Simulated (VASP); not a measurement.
# Ni2S3 (P-3m1) in VASP: a series of runs

The runs below take Ni2S3 through single point, relaxation of cell and atoms, with PBE.

All numbers are computed with VASP 6.6.1; they aren't measurements. Logs are shortened: lines on timing, memory, paths and dates and some standing lists are left out, and cuts for length are marked.

### 1 The cell of the first run

The structure is trigonal, space group P-3m1 (No. 164). Conventional cell: a = 3.337 Å, b = 3.337 Å, c = 8.184 Å, α = 90.00°, β = 90.00°, γ = 120.00°. Ni (site symmetry 3m) has 6 S at 2.21 to 2.46 Å within 2.9 Å. S (site symmetry -3m) has 6 Ni at 2.46 Å and 12 S at 3.24 to 3.34 Å within 3.4 Å. Within 2.9 Å of S (site symmetry 3m) lie 3 Ni at 2.21 Å.

### 2 Single point, PBE

File INCAR:

```
SYSTEM = Ni2S3
PREC = Accurate ; ENCUT = 520
EDIFF = 1E-6 ; ISMEAR = 0
SIGMA = 0.1 ; LREAL = .FALSE.
LASPH = .TRUE. ; NELM = 60
ALGO = Normal ; ISIF = 2
LWAVE = .FALSE. ; LCHARG = .FALSE.
GGA = PE ; NBANDS = 27
```

File KPOINTS:

```
regular mesh
0
G
  6 6 4
  0 0 0
```

File POSCAR:

```
Ni2S3
1.0
    3.3373178407      0.0000000000      0.0000000000
   -1.6686589204      2.8902020305      0.0000000000
    0.0000000000      0.0000000000      8.1844813788
Ni S
2 3
Direct
    0.3333333333      0.6666666667      0.1859975007
    0.6666666667      0.3333333333      0.8140024993
    0.0000000000      0.0000000000      0.0000000000
    0.3333333333      0.6666666667      0.6815718090
    0.6666666667      0.3333333333      0.3184281910
```

Potentials or basis: VASP PAW PBE potentials, release 64 (Ni, S).

Run with:

```console
$ cat potpaw_PBE.64/Ni/POTCAR potpaw_PBE.64/S/POTCAR > POTCAR
$ mpirun -np 1 vasp_std > vasp.out
```

OUTCAR:

```text
SYSTEM = Ni2S3
   PREC = Accurate
   ENCUT = 520
   EDIFF = 1E-6
   ISMEAR = 0
   LREAL = .FALSE.
   LASPH = .TRUE.
   NELM = 60
   ISIF = 2
   GGA = PE

 ion  position               nearest neighbor table
   1  0.333  0.667  0.186-   5 2.21   5 2.21   5 2.21   3 2.46   3 2.46   3 2.46
   2  0.667  0.333  0.814-   4 2.21   4 2.21   4 2.21   3 2.46   3 2.46   3 2.46
   3  0.000  0.000  0.000-   1 2.46   2 2.46   1 2.46   2 2.46   2 2.46   1 2.46
   4  0.333  0.667  0.682-   2 2.21   2 2.21   2 2.21
   5  0.667  0.333  0.318-   1 2.21   1 2.21   1 2.21

  LATTYP: Found a hexagonal cell.
 ALAT       =     3.3373178407
 C/A-ratio  =     2.4524129164

  Lattice vectors:

 A1 = (   3.3373178407,   0.0000000000,   0.0000000000)
 A2 = (  -1.6686589204,   2.8902020305,   0.0000000000)
 A3 = (   0.0000000000,   0.0000000000,   8.1844813788)

Analysis of symmetry for initial positions (statically):
=====================================================================
 Subroutine PRICEL returns:
 Original cell was already a primitive cell.

 Routine SETGRP: Setting up the symmetry group for a
 hexagonal supercell.

 Subroutine GETGRP returns: Found 12 space group operations
 (whereof 12 operations were pure point group operations)
 out of a pool of 24 trial point group operations.

The static configuration has the point symmetry D_3d.

Analysis of symmetry for dynamics (positions and initial velocities):
=====================================================================
 Subroutine PRICEL returns:
 Original cell was already a primitive cell.

 Routine SETGRP: Setting up the symmetry group for a
 hexagonal supercell.

 Subroutine GETGRP returns: Found 12 space group operations
 (whereof 12 operations were pure point group operations)
 out of a pool of 24 trial point group operations.

The dynamic configuration has the point symmetry D_3d.

 Subroutine INISYM returns: Found 12 space group operations
 (whereof 12 operations are pure point group operations),
 and found     1 'primitive' translations

----------------------------------------------------------------------------------------

                                     Primitive cell

  volume of cell :      78.9436

  direct lattice vectors                    reciprocal lattice vectors
     3.337317841  0.000000000  0.000000000     0.299641822  0.172998287  0.000000000
    -1.668658920  2.890202030  0.000000000     0.000000000  0.345996574  0.000000000
     0.000000000  0.000000000  8.184481379     0.000000000  0.000000000  0.122182452

  length of vectors
     3.337317841  3.337317841  8.184481379     0.345996574  0.345996574  0.122182452

  position of ions in fractional coordinates (direct lattice)
     0.333333333  0.666666667  0.185997501
     0.666666667  0.333333333  0.814002499
     0.000000000  0.000000000  0.000000000
     0.333333333  0.666666667  0.681571809
     0.666666667  0.333333333  0.318428191

  ion indices of the primitive-cell ions
   primitive index   ion index
                 1           1
                 2           2
                 3           3
                 4           4
                 5           5

----------------------------------------------------------------------------------------

 KPOINTS: regular mesh

Automatic generation of k-mesh.
 Grid dimensions read from file:
 generate k-points for:    6    6    4

 Generating k-lattice:

  Cartesian coordinates                     Fractional coordinates (reciprocal lattice)
     0.049940304  0.028833048  0.000000000     0.166666667  0.000000000  0.000000000
     0.000000000  0.057666096  0.000000000     0.000000000  0.166666667  0.000000000
     0.000000000  0.000000000  0.030545613     0.000000000  0.000000000  0.250000000

  Length of vectors
     0.057666096  0.057666096  0.030545613

  Shift w.r.t. Gamma in fractional coordinates (k-lattice)
     0.000000000  0.000000000  0.000000000

 Subroutine IBZKPT returns following result:
 ===========================================

 Found     24 irreducible k-points:

 Following reciprocal coordinates:
            Coordinates               Weight
  0.000000  0.000000  0.000000      1.000000
  0.166667 -0.000000  0.000000      6.000000
  0.333333  0.000000  0.000000      6.000000
  0.500000 -0.000000  0.000000      3.000000
  0.166667  0.166667  0.000000      6.000000
  0.333333  0.166667  0.000000     12.000000
[... 16 lines left out ...]
  0.333333  0.166667  0.500000     12.000000
  0.333333  0.333333  0.500000      2.000000
   k-points           NKPTS =     24   k-points in BZ     NKDIM =     24   number of bands    NBANDS=     27
   number of dos      NEDOS =    301   number of ions     NIONS =      5
   total plane-waves  NPLWV =  50176
   dimension x,y,z NGX =    28 NGY =   28 NGZ =   64
   dimension x,y,z NGXF=    56 NGYF=   56 NGZF=  128
   ions per type =               2   3
   NGX,Y,Z   is equivalent  to a cutoff of  13.95, 13.95, 13.00 a.u.
   NGXF,Y,Z  is equivalent  to a cutoff of  27.90, 27.90, 26.00 a.u.
 SYSTEM =  Ni2S3
   PREC   = accura    normal or accurate (medium, high low for compatibility)
   ISTART =      0    job   : 0-new  1-cont  2-samecut
   ICHARG =      2    charge: 1-file 2-atom 10-const
   ISPIN  =      1    spin polarized calculation?
   LNONCOLLINEAR =      F non collinear calculations
   LSORBIT =      F    spin-orbit coupling
   LASPH  =      T    aspherical Exc in radial PAW
   ENCUT  =  520.0 eV  38.22 Ry    6.18 a.u.   6.21  6.21 15.22*2*pi/ulx,y,z
   NELM   =     60;   NELMIN=  2; NELMDL= -5     # of ELM steps
   EDIFF  = 0.1E-05   stopping-criterion for ELM
   LREAL  =      F    real-space projection
   EDIFFG = 0.1E-04   stopping-criterion for IOM
   NSW    =      0    number of steps for IOM
   IBRION =     -1    ionic relax: 0-MD 1-quasi-New 2-CG
   NFREE  =      0    steps in history (QN), initial steepest desc. (CG)
   ISIF   =      2    stress and relaxation
   ISYM   =      2    0-nonsym 1-usesym 2-fastsym
   POTIM  = 0.5000    time-step for ionic-motion
   TEBEG  =    0.0;   TEEND  =   0.0 temperature during run
   PSTRESS=    0.0 pullay stress
   NELECT =      38.0000    total number of electrons
   NUPDOWN=      -1.0000    fix difference up-down
   EMIN   =  10.00;   EMAX   =-10.00  energy-range for DOS
   EFERMI =   0.00;   METHOD = LEGACY
   ISMEAR =     0;   SIGMA  =   0.10  broadening in eV -4-tet -1-fermi 0-gaus
   EFERMI_NEDOS =   21; number of points for ismear=-14 and -15
   IALGO  =     38    algorithm
   IMIX   =      4    mixing-type and parameters
     AMIX     =   0.40;   BMIX     =  1.00
     AMIX_MAG =   1.60;   BMIX_MAG =  1.00
  volume/ion in A,a.u.               =      15.79       106.55
  Fermi-wavevector in a.u.,A,eV,Ry     =   1.283011  2.424539 22.396785  1.646117
  Thomas-Fermi vector in A             =   2.415289
   LORBIT       =      0    0 simple, 1 ext, 2 COOP (PROOUT), +10 PAW based schemes
   GGA     = PE    functional components
   LHFCALC =     F    Hartree Fock is set to
   AEXX    =    0.0000 exact exchange contribution
   IVDW    =     0    specifies the selected vdW correction
   LEPSILON=     F    determine dielectric tensor
   LRPA    =     F    only Hartree local field effects (RPA)
 non-spin polarized calculation
 Gauss-broadening in eV      SIGMA  =   0.10
  energy-cutoff  :      520.00
  volume of cell :       78.94
 maximum number of plane-waves:      2152
 NGX is ok and might be reduce to    28
   NGX = 13   NGY = 13   NGZ = 31

 number of electron      38.0000004 magnetization

 Free energy of the ion-electron system (eV)
  ---------------------------------------------------
  ext. energy  EPLUGINS =         0.00000000
  ---------------------------------------------------
  free energy    TOTEN  =       -24.30221427 eV

  energy without entropy =      -24.27915509  energy(sigma->0) =      -24.29068468

 E-fermi :   6.2401     XC(G=0): -10.7997

 val. band max:        6.2164433428   @ k =   0.3333   0.1667   0.0000
 cond. band min:       6.2429639946   @ k =   0.0000   0.3333   0.2500
 fundamental gap:      0.0265206519
 Fermi energy:         6.2401491853

 k-point     1 :       0.0000    0.0000    0.0000
  band No.  band energies     occupation
      1      -8.6928      2.00000
      2      -7.4842      2.00000
      3      -6.7219      2.00000
      4       0.6192      2.00000
      5       1.6435      2.00000
      6       2.1900      2.00000
[... 19 lines left out ...]
     26      14.2386      0.00000
     27      14.2386      0.00000

 k-point     2 :       0.1667   -0.0000    0.0000
  band No.  band energies     occupation
      1      -8.3417      2.00000
      2      -7.2121      2.00000
      3      -6.5552      2.00000
      4       0.6937      2.00000
      5       1.4443      2.00000
      6       2.2847      2.00000
[... 19 lines left out ...]
     26      14.1768      0.00000
     27      15.0267      0.00000

 k-point     3 :       0.3333    0.0000    0.0000
  band No.  band energies     occupation
      1      -7.4220      2.00000
      2      -6.5885      2.00000
      3      -6.2409      2.00000
      4       0.3127      2.00000
      5       0.8353      2.00000
      6       1.3240      2.00000
[... 19 lines left out ...]
     26      13.7853      0.00000
     27      15.1820      0.00000

 k-point     4 :       0.5000   -0.0000    0.0000
  band No.  band energies     occupation
      1      -6.5651      2.00000
      2      -6.3923      2.00000
      3      -6.1573      2.00000
      4      -0.3946      2.00000
      5       0.5667      2.00000
      6       0.6016      2.00000
[... 19 lines left out ...]
     26      13.1614      0.00000
     27      14.6650      0.00000

 k-point     5 :       0.1667    0.1667    0.0000
  band No.  band energies     occupation
      1      -7.7022      2.00000
      2      -6.7578      2.00000
      3      -6.3045      2.00000
      4       0.6213      2.00000
      5       1.1000      2.00000
      6       1.9629      2.00000
[... 19 lines left out ...]
     26      14.8061      0.00000
     27      14.8822      0.00000

 k-point     6 :       0.3333    0.1667    0.0000
  band No.  band energies     occupation
      1      -6.7490      2.00000
      2      -6.2629      2.00000
      3      -6.1274      2.00000
      4       0.1041      2.00000
      5       0.6981      2.00000
      6       0.9617      2.00000
[... 444 lines left out ...]
      1      -6.5836      2.00000
      2      -6.2706      2.00000
      3      -6.2641      2.00000
      4      -0.5486      2.00000
      5       0.7305      2.00000
      6       0.8086      2.00000
[... 19 lines left out ...]
     26      13.8866      0.00000
     27      14.2234      0.00000

 k-point    22 :       0.1667    0.1667    0.5000
  band No.  band energies     occupation
      1      -7.6146      2.00000
      2      -7.0266      2.00000
      3      -6.1035      2.00000
      4       0.6151      2.00000
      5       1.4386      2.00000
      6       1.4718      2.00000
[... 19 lines left out ...]
     26      14.5260      0.00000
     27      14.6993      0.00000

 k-point    23 :       0.3333    0.1667    0.5000
  band No.  band energies     occupation
      1      -6.7015      2.00000
      2      -6.3901      2.00000
      3      -6.0493      2.00000
      4       0.0026      2.00000
      5       0.7654      2.00000
      6       1.1601      2.00000
[... 19 lines left out ...]
     26      14.0863      0.00000
     27      14.4216      0.00000

 k-point    24 :       0.3333    0.3333    0.5000
  band No.  band energies     occupation
      1      -6.2674      2.00000
      2      -6.1278      2.00000
      3      -6.1278      2.00000
      4       0.5114      2.00000
      5       0.5114      2.00000
      6       0.8308      2.00000
[... 19 lines left out ...]
     26      14.5079      0.00000
     27      15.3715      0.00000

------------------------ aborting loop because EDIFF is reached ----------------------------------------

  FORCE on cell =-STRESS in cart. coord.  units (eV):
  Direction    XX          YY          ZZ          XY          YZ          ZX
  --------------------------------------------------------------------------------------
  -------------------------------------------------------------------------------------
  Total        0.0129669      0.0129669      0.0986321     -0.0000000      0.0000000      0.0000000
  in kB        0.2631670      0.2631670      2.0017604     -0.0000000      0.0000000      0.0000000
  external PRESSURE =       0.8426981 kB  Pullay stress =       0.0000000 kB

 VOLUME and BASIS-vectors are now :
 -----------------------------------------------------------------------------
  energy-cutoff  :      520.00
  volume of cell :       78.94
      direct lattice vectors                 reciprocal lattice vectors
     3.337317841  0.000000000  0.000000000     0.299641822  0.172998287  0.000000000
    -1.668658920  2.890202030  0.000000000     0.000000000  0.345996574  0.000000000
     0.000000000  0.000000000  8.184481379     0.000000000  0.000000000  0.122182452

 POSITION                                       TOTAL-FORCE (eV/Angst)
 -----------------------------------------------------------------------------------
     -0.00000      1.92680      1.52229        -0.000000      0.000000     -0.001311
      1.66866      0.96340      6.66219         0.000000      0.000000      0.001311
      0.00000      0.00000      0.00000         0.000000      0.000000      0.000000
     -0.00000      1.92680      5.57831        -0.000000      0.000000      0.006397
      1.66866      0.96340      2.60617         0.000000     -0.000000     -0.006397
 -----------------------------------------------------------------------------------
    total drift:                               -0.000000      0.000000      0.000000

  FREE ENERGIE OF THE ION-ELECTRON SYSTEM (eV)
  ---------------------------------------------------
  free  energy   TOTEN  =       -24.3022142654 eV

  energy  without entropy=      -24.2791550853  energy(sigma->0) =      -24.29068468
```

Wall time 1.8 min (1 thread of Intel Xeon 8259CL, shared host); peak memory 0.23 GiB.

Results:

| Property | Result |
| --- | --- |
| Free energy | -24.3022 eV |
| Pressure | 0.1 GPa |
| Largest force | 0.006 eV/Å |
| Band gap on the k mesh | zero (bands 19 and 20 overlap by 1.61 eV) |

Forces on the atoms (eV/Å):
```
Ni   0.000  0.000 -0.001
Ni   0.000  0.000  0.001
S    0.000  0.000  0.000
S    0.000  0.000  0.006
S    0.000  0.000 -0.006
```

Stress tensor (GPa, compression positive):
```
0.03 0.00 0.00
0.00 0.03 0.00
0.00 0.00 0.20
```

Caveat: the k points lie up to 0.36 Å⁻¹ apart, too coarse for converged energies and pressures of a metal; this functional lacks dispersion, which binds the layers, so the pressure and a relaxed spacing across them are unreliable; the run has no spin polarisation. With open d or f shells a metallic result of PBE can be an artefact of self-interaction; +U or a hybrid may open a gap.

[end of part 1 of 2]
